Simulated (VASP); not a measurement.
Write the native input for VASP 6.6.1 that does the following.

```yaml
Task: single point
Functional: LDA
Potentials_or_basis: VASP PAW LDA potentials, release 64 (Mg, O)
Cutoff: 520 eV
k_mesh: 9 × 9 × 1
Occupations: gaussian, width 0.02 eV
Spin: no spin polarisation
Dipole_correction: yes
Further_INCAR_settings: ALGO = Normal; EDIFF = 1e-06; NBANDS = 11; NELMDL = -8
```

The structure of MgO lies in POSCAR:

```
MgO
1.0
    3.2080000000      0.0000000000      0.0000000000
   -1.6040000000      2.7782094953      0.0000000000
    0.0000000000      0.0000000000     28.0000000000
Mg O
1 1
Direct
    0.3333333333      0.6666666667      0.5000000000
    0.6666666667      0.3333333333      0.5000000000
```

One way to write it, as run:

INCAR

```
SYSTEM = MgO
PREC     = Accurate       ! precision mode
ENCUT    = 520            ! plane-wave cutoff, eV
EDIFF    = 1E-6           ! SCF threshold, eV
ISMEAR   = 0              ! smearing method
SIGMA    = 0.02           ! smearing width, eV
LREAL    = .False.        ! projectors in reciprocal space
LASPH    = .True.         ! aspherical terms in the spheres
NELM     = 120            ! most SCF steps
ALGO     = Normal         ! electronic algorithm
ISIF     = 2              ! what is computed and relaxed
LWAVE    = .False.        ! write WAVECAR
LCHARG   = .False.        ! write CHGCAR
LDIPOL   = .True.       
IDIPOL   = 3            
DIPOL    = 0.5 0.5 0.500
NBANDS   = 11             ! bands
GGA_COMPAT= .False.      
NELMDL   = -8
```

KPOINTS

```
Automatic mesh
0
Gamma
  9 9 1
  0 0 0
```

Potentials or basis: VASP PAW LDA potentials, release 64 (Mg, O).

Run with:

```bash
$ cat potpaw_LDA.64/Mg/POTCAR potpaw_LDA.64/O/POTCAR > POTCAR
$ mpirun -np 1 vasp_std > vasp.out
```

It gave:

- Band gap on the k mesh: 3.60 eV (least direct gap 3.89 eV)

It took 34 s on 1 thread of Intel Xeon 8481C (shared host), peak memory 0.26 GiB.
